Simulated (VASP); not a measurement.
ZnSe, 2 atoms in the cell. The cell holds a slab with vacuum, 2 atoms: a = 4.227 Å, b = 4.227 Å, c = 28.000 Å, α = 90.00°, β = 90.00°, γ = 120.00°.  This cell differs from its parent crystal: biaxial strain +0.040, then relaxed in part.

```yaml
Program: VASP 6.6.1
Task: single point
Functional: PBE
Dispersion: D3(BJ)
Potentials_or_basis: VASP PAW PBE potentials, release 64 (Zn, Se)
Cutoff: 400 eV
k_mesh: 9 × 9 × 1
Occupations: gaussian, width 0.02 eV
Spin: no spin polarisation
Dipole_correction: yes
Further_INCAR_settings: ALGO = Normal; EDIFF = 1e-06; NBANDS = 16; NELMDL = -8
```

Potentials or basis: VASP PAW PBE potentials, release 64 (Zn, Se).

The run is started by

```console
$ cat potpaw_PBE.64/Zn/POTCAR potpaw_PBE.64/Se/POTCAR > POTCAR
$ mpirun -np 1 vasp_std > vasp.out
```

Hardware: 1 thread of Intel Xeon 8259CL, with other jobs on the host.

Q: Estimate the wall time of this run.

A: Run time: 2.4 min on 1 thread of Intel Xeon 8259CL (shared host), peak memory 0.4 GiB. Counts: scf iterations 22, k points 12.
